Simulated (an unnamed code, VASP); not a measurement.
## One calculation of SrGe12Pt4, two programs

File INCAR:

```
PREC = Accurate
ENCUT = 520
EDIFF = 1E-7
ISMEAR = -1
SIGMA = 0.05
LREAL = Auto
LASPH = True
NELM = 100
ALGO = Normal
ISIF = 2
LWAVE = False
LCHARG = False
GGA = PE
NBANDS = 123
```

KPOINTS

```
Automatic mesh
0
Gamma
  4 4 4
```

Contents of POSCAR:

```
SrGe12Pt4
1.0
   -4.3254500000      4.3254500000      4.3254500000
    4.3254500000     -4.3254500000      4.3254500000
    4.3254500000      4.3254500000     -4.3254500000
Sr Ge Pt
1 12 4
Direct
    1.0000000000      1.0000000000      1.0000000000
    0.8496653475      0.4943743421      0.6447089945
    0.6447089945      0.1503346525      0.7950436470
    0.5056256579      0.3552910055      0.1503346525
    0.1503346525      0.7950436470      0.6447089945
    0.3552910055      0.1503346525      0.5056256579
    0.7950436470      0.6447089945      0.1503346525
    0.1503346525      0.5056256579      0.3552910055
    0.2049563530      0.3552910055      0.8496653475
    0.8496653475      0.2049563530      0.3552910055
    0.3552910055      0.8496653475      0.2049563530
    0.6447089945      0.8496653475      0.4943743421
    0.4943743421      0.6447089945      0.8496653475
    0.5000000000      0.5000000000      0.5000000000
    0.0000000000      0.5000000000      0.0000000000
    0.5000000000      0.0000000000      0.0000000000
    0.0000000000      0.0000000000      0.5000000000
```

Input for the unnamed code:

```yaml
crystal:
  lattice:
    - [-4.32545, 4.32545, 4.32545]
    - [4.32545, -4.32545, 4.32545]
    - [4.32545, 4.32545, -4.32545]
  atoms:
    - { symbol: Sr, position: [1.0, 1.0, 1.0] }
    - { symbol: Ge, position: [0.8496653475, 0.4943743421, 0.6447089945] }
    - { symbol: Ge, position: [0.6447089945, 0.1503346525, 0.795043647] }
    - { symbol: Ge, position: [0.5056256579, 0.3552910055, 0.1503346525] }
    - { symbol: Ge, position: [0.1503346525, 0.795043647, 0.6447089945] }
    - { symbol: Ge, position: [0.3552910055, 0.1503346525, 0.5056256579] }
    - { symbol: Ge, position: [0.795043647, 0.6447089945, 0.1503346525] }
    - { symbol: Ge, position: [0.1503346525, 0.5056256579, 0.3552910055] }
    - { symbol: Ge, position: [0.204956353, 0.3552910055, 0.8496653475] }
    - { symbol: Ge, position: [0.8496653475, 0.204956353, 0.3552910055] }
    - { symbol: Ge, position: [0.3552910055, 0.8496653475, 0.204956353] }
    - { symbol: Ge, position: [0.6447089945, 0.8496653475, 0.4943743421] }
    - { symbol: Ge, position: [0.4943743421, 0.6447089945, 0.8496653475] }
    - { symbol: Pt, position: [0.5, 0.5, 0.5] }
    - { symbol: Pt, position: [0.0, 0.5, 0.0] }
    - { symbol: Pt, position: [0.5, 0.0, 0.0] }
    - { symbol: Pt, position: [0.0, 0.0, 0.5] }
basis:
  ecutwfc: 420
  ecutrho_ratio: 4
kpoints:
  mp_grid: { grid: [4, 4, 4] }
hamiltonian:
  xc: pbe
scf:
  occupations: { method: fermi_dirac, width: 0.05 }
output:
  forces: true
  stress: false
  eigenvalues: true
  core_levels:
    shells: { Pt: "4f", Sr: "3d" }
    counted_from: fermi_level
    add_spin: always
```

Alike in both runs: task single point; functional PBE; k mesh 4 × 4 × 4; occupations fermi-dirac, width 0.05 eV; no spin polarisation.

```csv
,VASP,unnamed code
version,VASP 6.6.1,unnamed code
potentials or method,"VASP PAW PBE potentials, release 64 (Sr_sv, Ge_d, Pt)","scalar-relativistic, plane waves, PAW"
plane-wave cutoff (eV),520,420
valence electrons in the cell,218,250
```

```tsv
	VASP	unnamed code	unnamed code less VASP
gap on the k mesh at the Fermi level (eV)	none	none	-
rms of the force components (eV/Å)	0.010	0.011	+0.0015
```

Atom by atom the forces differ by 0.002 eV/Å (rms over components). A gap of «none» marks a metal or a gap that the smearing closes. VASP's potentials hold 218 valence electrons a cell and the unnamed code's 250, so a difference there can come from the potentials and not from the codes.

Spin-orbit coupling is off throughout.

How long it took:

- unnamed code: 77 s of wall time on 4 threads of an Arm Neoverse V1, started by `dft run input.yaml --threads 4 --pin off --max-ram 10240MiB --backend cpu --events-out ev --progress --plain --runs-dir out`.

Each time is that of a single run on a host shared with other jobs, which can slow it. A time includes anything else that the run computed. The unnamed code was a development build.
